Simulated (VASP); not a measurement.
# WSe2 in VASP: single point with PBEsol

Aim: the single point of WSe2 with PBEsol.

Everything below comes from runs of VASP 6.6.1. Logs are shortened: lines on timing, memory, paths and dates and some standing lists are left out, and cuts for length are marked.

**1. The cell of the first run**

The typed cell holds 12 atoms: a = 5.601 Å, b = 6.277 Å, c = 6.621 Å, α = 90.00°, β = 90.00°, γ = 90.00°.

**2. Single point, PBEsol**

Input file INCAR:

```
SYSTEM = WSe2
ALGO = Normal
EDIFF = 1E-6
ENCUT = 520
GGA = PS
ISIF = 2
ISMEAR = -1
LASPH = .TRUE.
LCHARG = .FALSE.
LREAL = .FALSE.
LWAVE = .FALSE.
NBANDS = 64
NELM = 100
PREC = Accurate
SIGMA = 0.05
```

Input file KPOINTS:

```
k-points
0
G
  4 4 4
  0 0 0
```

Input file POSCAR:

```
WSe2
1.0
    5.6013415825      0.0027842675     -0.0005196916
   -0.0029851252      6.2765626941      0.0004643617
    0.0002104685     -0.0006021939      6.6208796419
W Se
4 8
Direct
    0.0083767918      0.0018895299      0.0418553422
    0.5084469153      0.5019038492      0.2109889291
    0.0084343893      0.0019427796      0.4675402818
    0.5083014683      0.5019235355      0.7853000477
    0.1909534486      0.3575723983      0.0012597541
    0.3258154966      0.8575605667      0.2516161638
    0.6909673075      0.1461744437      0.2516003830
    0.8257935353      0.6461846101      0.0012145339
    0.2324002507      0.3591761483      0.4972324931
    0.2843799942      0.8591548373      0.7555694621
    0.7323160348      0.1446478791      0.7555580758
    0.7844354866      0.6446756700      0.4973279748
```

Potentials or basis: VASP PAW PBE potentials, release 64 (W_sv, Se).

Started as:

```sh
cat potpaw_PBE.64/W_sv/POTCAR potpaw_PBE.64/Se/POTCAR > POTCAR
mpirun -np 1 vasp_std > vasp.out
```

OUTCAR:

```text
SYSTEM = WSe2
   EDIFF = 1E-6
   ENCUT = 520
   GGA = PS
   ISIF = 2
   ISMEAR = -1
   LASPH = .TRUE.
   LREAL = .FALSE.
   NELM = 100
   PREC = Accurate

 ion  position               nearest neighbor table
   1  0.008  0.002  0.042-   7 2.43   6 2.43   5 2.47   8 2.47  10 2.60  11 2.61   3 2.82
   2  0.508  0.502  0.211-   8 2.43   5 2.43   6 2.47   7 2.47   9 2.60  12 2.61   4 2.82
   3  0.008  0.002  0.468-   7 2.45   6 2.45   9 2.58  12 2.58  10 2.61  11 2.61   1 2.82
   4  0.508  0.502  0.785-   5 2.45   8 2.45  10 2.58  11 2.58   9 2.61  12 2.61   2 2.82
   5  0.191  0.358  0.001-   2 2.43   4 2.45   1 2.47   8 2.73
   6  0.326  0.858  0.252-   1 2.43   3 2.45   2 2.47   7 2.73
   7  0.691  0.146  0.252-   1 2.43   3 2.45   2 2.47   6 2.73
   8  0.826  0.646  0.001-   2 2.43   4 2.45   1 2.47   5 2.73
   9  0.232  0.359  0.497-   3 2.58   2 2.60   4 2.61
  10  0.284  0.859  0.756-   4 2.58   1 2.60   3 2.61
  11  0.732  0.145  0.756-   4 2.58   1 2.61   3 2.61
  12  0.784  0.645  0.497-   3 2.58   2 2.61   4 2.61

  LATTYP: Found a simple monoclinic cell.
 ALAT       =     6.2765634211
 B/A-ratio  =     1.0548574480
 C/A-ratio  =     2.1900548212
 COS(beta)  =    -0.9132104018

  Lattice vectors:

 A1 = (  -0.0029851252,   6.2765626941,   0.0004643617)
 A2 = (   0.0002104685,  -0.0006021939,   6.6208796419)
 A3 = (   5.6073118329, -12.5503411207,  -0.0014484150)

Analysis of symmetry for initial positions (statically):
=====================================================================
 Subroutine PRICEL returns:
 Original cell was already a primitive cell.

 Routine SETGRP: Setting up the symmetry group for a
 simple monoclinic supercell.

 Subroutine GETGRP returns: Found  1 space group operations
 (whereof  1 operations were pure point group operations)
 out of a pool of  4 trial point group operations.

The static configuration has the point symmetry C_1 .

Analysis of symmetry for dynamics (positions and initial velocities):
=====================================================================
 Subroutine PRICEL returns:
 Original cell was already a primitive cell.

 Routine SETGRP: Setting up the symmetry group for a
 simple monoclinic supercell.

 Subroutine GETGRP returns: Found  1 space group operations
 (whereof  1 operations were pure point group operations)
 out of a pool of  4 trial point group operations.

The dynamic configuration has the point symmetry C_1 .

 Subroutine INISYM returns: Found  1 space group operations
 (whereof  1 operations are pure point group operations),
 and found     1 'primitive' translations

----------------------------------------------------------------------------------------

                                     Primitive cell

  volume of cell :     232.7715

  direct lattice vectors                    reciprocal lattice vectors
     5.601341582  0.002784268 -0.000519692     0.178528616  0.000084908 -0.000005667
    -0.002985125  6.276562694  0.000464362    -0.000079194  0.159322834  0.000014494
     0.000210469 -0.000602194  6.620879642     0.000014019 -0.000011168  0.151037331

  length of vectors
     5.601342299  6.276563421  6.620879673     0.178528636  0.159322854  0.151037332

  position of ions in fractional coordinates (direct lattice)
     0.008376792  0.001889530  0.041855342
     0.508446915  0.501903849  0.210988929
     0.008434389  0.001942780  0.467540282
     0.508301468  0.501923535  0.785300048
     0.190953449  0.357572398  0.001259754
     0.325815497  0.857560567  0.251616164
     0.690967308  0.146174444  0.251600383
     0.825793535  0.646184610  0.001214534
     0.232400251  0.359176148  0.497232493
     0.284379994  0.859154837  0.755569462
     0.732316035  0.144647879  0.755558076
     0.784435487  0.644675670  0.497327975

  ion indices of the primitive-cell ions
   primitive index   ion index
                 1           1
                 2           2
                 3           3
                 4           4
                 5           5
                 6           6
                 7           7
                 8           8
                 9           9
                10          10
                11          11
                12          12

----------------------------------------------------------------------------------------

 KPOINTS: k-points

Automatic generation of k-mesh.
 Grid dimensions read from file:
 generate k-points for:    4    4    4

 Generating k-lattice:

  Cartesian coordinates                     Fractional coordinates (reciprocal lattice)
     0.044632154  0.000021227 -0.000001417     0.250000000 -0.000000000  0.000000000
    -0.000019798  0.039830709  0.000003623     0.000000000  0.250000000  0.000000000
     0.000003505 -0.000002792  0.037759333     0.000000000 -0.000000000  0.250000000

  Length of vectors
     0.044632159  0.039830714  0.037759333

  Shift w.r.t. Gamma in fractional coordinates (k-lattice)
     0.000000000  0.000000000  0.000000000

 Subroutine IBZKPT returns following result:
 ===========================================

 Found     36 irreducible k-points:

 Following reciprocal coordinates:
            Coordinates               Weight
  0.000000  0.000000  0.000000      1.000000
  0.250000 -0.000000  0.000000      2.000000
  0.500000 -0.000000  0.000000      1.000000
 -0.000000  0.250000  0.000000      2.000000
  0.250000  0.250000  0.000000      2.000000
 -0.250000  0.250000  0.000000      2.000000
[... 16 lines left out ...]
 -0.000000  0.500000  0.250000      2.000000
  0.250000  0.500000  0.250000      2.000000
 [... further k-points ...]
   k-points           NKPTS =     36   k-points in BZ     NKDIM =     36   number of bands    NBANDS=     64
   number of dos      NEDOS =    301   number of ions     NIONS =     12
   total plane-waves  NPLWV = 100800
   dimension x,y,z NGX =    42 NGY =   48 NGZ =   50
   dimension x,y,z NGXF=    84 NGYF=   96 NGZF=  100
   ions per type =               4   8
   NGX,Y,Z   is equivalent  to a cutoff of  12.47, 12.71, 12.55 a.u.
   NGXF,Y,Z  is equivalent  to a cutoff of  24.93, 25.43, 25.11 a.u.
 SYSTEM =  WSe2
   PREC   = accura    normal or accurate (medium, high low for compatibility)
   ISTART =      0    job   : 0-new  1-cont  2-samecut
   ICHARG =      2    charge: 1-file 2-atom 10-const
   ISPIN  =      1    spin polarized calculation?
   LNONCOLLINEAR =      F non collinear calculations
   LSORBIT =      F    spin-orbit coupling
   LASPH  =      T    aspherical Exc in radial PAW
   ENCUT  =  520.0 eV  38.22 Ry    6.18 a.u.  10.41 11.67 12.31*2*pi/ulx,y,z
   NELM   =    100;   NELMIN=  2; NELMDL= -5     # of ELM steps
   EDIFF  = 0.1E-05   stopping-criterion for ELM
   LREAL  =      F    real-space projection
   EDIFFG = 0.1E-04   stopping-criterion for IOM
   NSW    =      0    number of steps for IOM
   IBRION =     -1    ionic relax: 0-MD 1-quasi-New 2-CG
   NFREE  =      0    steps in history (QN), initial steepest desc. (CG)
   ISIF   =      2    stress and relaxation
   ISYM   =      2    0-nonsym 1-usesym 2-fastsym
   POTIM  = 0.5000    time-step for ionic-motion
   TEBEG  =    0.0;   TEEND  =   0.0 temperature during run
   PSTRESS=    0.0 pullay stress
   NELECT =     104.0000    total number of electrons
   NUPDOWN=      -1.0000    fix difference up-down
   EMIN   =  10.00;   EMAX   =-10.00  energy-range for DOS
   EFERMI =   0.00;   METHOD = LEGACY
   ISMEAR =    -1;   SIGMA  =   0.05  broadening in eV -4-tet -1-fermi 0-gaus
   EFERMI_NEDOS =   21; number of points for ismear=-14 and -15
   IALGO  =     38    algorithm
   IMIX   =      4    mixing-type and parameters
     AMIX     =   0.40;   BMIX     =  1.00
     AMIX_MAG =   1.60;   BMIX_MAG =  1.00
  volume/ion in A,a.u.               =      19.40       130.90
  Fermi-wavevector in a.u.,A,eV,Ry     =   1.251534  2.365057 21.311318  1.566338
  Thomas-Fermi vector in A             =   2.385477
   LORBIT       =      0    0 simple, 1 ext, 2 COOP (PROOUT), +10 PAW based schemes
   GGA     = PS    functional components
   LHFCALC =     F    Hartree Fock is set to
   AEXX    =    0.0000 exact exchange contribution
   IVDW    =     0    specifies the selected vdW correction
   LEPSILON=     F    determine dielectric tensor
   LRPA    =     F    only Hartree local field effects (RPA)
 non-spin polarized calculation
  energy-cutoff  :      520.00
  volume of cell :      232.77
 maximum number of plane-waves:      6292
 NGX is ok and might be reduce to    42

 number of electron     104.0000002 magnetization

 Free energy of the ion-electron system (eV)
  ---------------------------------------------------
  ext. energy  EPLUGINS =         0.00000000
  ---------------------------------------------------
  free energy    TOTEN  =       -89.00539638 eV

  energy without entropy =      -88.98318434  energy(sigma->0) =      -88.99429036

 E-fermi :   6.6950     XC(G=0): -11.2403

 val. band max:        6.6870681083   @ k =   0.2500  -0.0000   0.0000
 cond. band min:       6.6949730256   @ k =   0.0000   0.0000   0.0000
 fundamental gap:      0.0079049173
 Fermi energy:         6.6949635914

 k-point     1 :       0.0000    0.0000    0.0000
  band No.  band energies     occupation
      1     -67.6042      2.00000
      2     -67.6034      2.00000
      3     -67.3206      2.00000
      4     -67.3198      2.00000
      5     -31.9131      2.00000
      6     -31.9128      2.00000
[... 56 lines left out ...]
     63       9.7573      0.00000
     64      10.1716      0.00000

 k-point     2 :       0.2500   -0.0000    0.0000
  band No.  band energies     occupation
      1     -67.6042      2.00000
      2     -67.6034      2.00000
      3     -67.3206      2.00000
      4     -67.3198      2.00000
      5     -31.9131      2.00000
      6     -31.9128      2.00000
[... 56 lines left out ...]
     63      10.0974      0.00000
     64      10.5452      0.00000

 k-point     3 :       0.5000   -0.0000    0.0000
  band No.  band energies     occupation
      1     -67.6041      2.00000
      2     -67.6034      2.00000
      3     -67.3205      2.00000
      4     -67.3198      2.00000
      5     -31.9132      2.00000
      6     -31.9129      2.00000
[... 1396 lines left out ...]
     63      10.1589      0.00000
     64      10.1591      0.00000

 k-point    24 :       0.2500    0.5000    0.2500
  band No.  band energies     occupation
      1     -67.6041      2.00000
      2     -67.6034      2.00000
      3     -67.3206      2.00000
      4     -67.3198      2.00000
      5     -31.9057      2.00000
      6     -31.9053      2.00000
[... 56 lines left out ...]
     63      10.1192      0.00000
     64      10.1195      0.00000

 [... further k-points ...]

------------------------ aborting loop because EDIFF is reached ----------------------------------------

  FORCE on cell =-STRESS in cart. coord.  units (eV):
  Direction    XX          YY          ZZ          XY          YZ          ZX
  --------------------------------------------------------------------------------------
  -------------------------------------------------------------------------------------
  Total        0.5938509      0.5121906      0.5452439     -0.0039148     -0.0007912     -0.0043772
  in kB        4.0875049      3.5254332      3.7529407     -0.0269460     -0.0054460     -0.0301288
  external PRESSURE =       3.7886263 kB  Pullay stress =       0.0000000 kB

 VOLUME and BASIS-vectors are now :
 -----------------------------------------------------------------------------
  energy-cutoff  :      520.00
  volume of cell :      232.77
      direct lattice vectors                 reciprocal lattice vectors
     5.601341582  0.002784268 -0.000519692     0.178528616  0.000084908 -0.000005667
    -0.002985125  6.276562694  0.000464362    -0.000079194  0.159322834  0.000014494
     0.000210469 -0.000602194  6.620879642     0.000014019 -0.000011168  0.151037331

 POSITION                                       TOTAL-FORCE (eV/Angst)
 -----------------------------------------------------------------------------------
      0.04692      0.01186      0.27712         0.000950     -0.000188     -0.020977
      2.84653      3.15152      1.39690        -0.005535     -0.001075      0.020480
      0.04734      0.01194      3.09552        -0.002698     -0.002029      0.013962
      2.84584      3.15130      5.19935         0.005503     -0.001050     -0.013793
      1.06853      2.24486      0.00841        -0.033279     -0.004730     -0.003628
      1.82250      5.38329      1.66615         0.034033     -0.003855      0.002390
      3.86996      0.91925      1.66552        -0.035369      0.007542      0.002954
      4.62362      4.05812      0.00791         0.036664      0.007697     -0.001955
      1.30079      2.25474      3.29216        -0.014656      0.005402      0.004042
      1.59050      5.39288      5.00279         0.013961      0.006646     -0.000791
      4.10168      0.90948      5.00215        -0.011179     -0.006569     -0.001216
      4.39207      4.04823      3.29264         0.011603     -0.007791     -0.001469
 -----------------------------------------------------------------------------------
    total drift:                               -0.000417     -0.000100     -0.000187

  FREE ENERGIE OF THE ION-ELECTRON SYSTEM (eV)
  ---------------------------------------------------
  free  energy   TOTEN  =       -89.0053963771 eV

  energy  without entropy=      -88.9831843354  energy(sigma->0) =      -88.99429036
```

It took 15 min on 1 thread of Intel Xeon (Emerald Rapids), shared host; peak memory 0.56 GiB.

What came out:

* Free energy: -89.0054 eV
* Pressure: 0.4 GPa
* Largest force: 0.038 eV/Å
* Band gap on the k mesh: zero (bands 52 and 53 overlap by 0.24 eV)

Forces on the atoms (eV/Å):
```
W    0.001  0.000 -0.021
W   -0.006 -0.001  0.020
W   -0.003 -0.002  0.014
W    0.006 -0.001 -0.014
Se  -0.033 -0.005 -0.004
Se   0.034 -0.004  0.002
Se  -0.035  0.008  0.003
Se   0.037  0.008 -0.002
Se  -0.015  0.005  0.004
Se   0.014  0.007 -0.001
Se  -0.011 -0.007 -0.001
Se   0.012 -0.008 -0.001
```

Caveat: the structure was generated, so it needn't be the stable form of WSe2; the PAW data sets were made with another functional, which shifts forces and pressure a little; spin-orbit coupling is left out, which moves the levels of the heavy elements.
